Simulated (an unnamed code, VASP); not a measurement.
## Two plane-wave programs on Bi

The input INCAR:

```
SYSTEM = Bi
PREC = Accurate
ENCUT = 520
EDIFF = 1E-6
ISMEAR = -1
SIGMA = 0.1
LREAL = .False.
LASPH = .True.
NELM = 80
ALGO = Normal
ISIF = 2
LWAVE = .False.
LCHARG = .False.
NBANDS = 14
```

File KPOINTS:

```
regular mesh
0
Gamma
  13 13 13
  0 0 0
```

POSCAR

```
Bi
1.0
    0.0000000000      2.3510375529      2.3510375529
    2.3510375529      0.0000000000      2.3510375529
    2.3510375529      2.3510375529      0.0000000000
Bi
1
Direct
    0.0000000000      0.0000000000      0.0000000000
```

Input for the unnamed code:

```yaml
crystal:
  lattice:
    - [0.0, 2.3510375529, 2.3510375529]
    - [2.3510375529, 0.0, 2.3510375529]
    - [2.3510375529, 2.3510375529, 0.0]
  atoms:
    - { symbol: Bi, position: [0.0, 0.0, 0.0] }
hamiltonian:
  xc: lda
  pseudopotentials:
    kind: paw
    paw:
      Bi: "pseudopotentials/Bi.paw"
basis:
  ecutwfc: 420
  fft_grid_basis: typed
kpoints:
  mp_grid: { grid: [13, 13, 13], shift: [0, 0, 0] }
magnetization:
  spin_polarized: false
scf:
  occupations: { method: fermi_dirac, width: 0.1 }
  lower_state_search: "off"
output:
  stress: true
  write_density: true
  write_potential: true
  elf: true
  volumetric_format: npy
```

Alike in both runs: task single point; functional LDA; k mesh 13 × 13 × 13; occupations fermi-dirac, width 0.1 eV; no spin polarisation.

|  | VASP | unnamed code |
| --- | --- | --- |
| version | VASP 6.6.1 | unnamed code |
| potentials or method | VASP PAW LDA potentials, release 64 (Bi_d), cutoff 520 eV | plane waves (420 eV) with PAW, scalar-relativistic |
| valence electrons in the cell | 15 | 15 |

The unnamed code gave:

```
pressure (GPa) : 10.7
```

Problem. Estimate VASP's values.

Solution. Pressure (GPa): 10.9.

LDA's correlation is that of Perdew and Zunger in VASP and of Perdew and Wang (1992) in the unnamed code.

Neither program's run includes spin-orbit coupling.

How long it took:

- unnamed code: 0.78 s of wall time on 2 threads of an AMD EPYC 9R45 (Zen 5).

Each run was timed once on a shared host, so it is rough. A run may also have computed things that aren't shown. The unnamed code was a development build. These times show the scale of the cost.
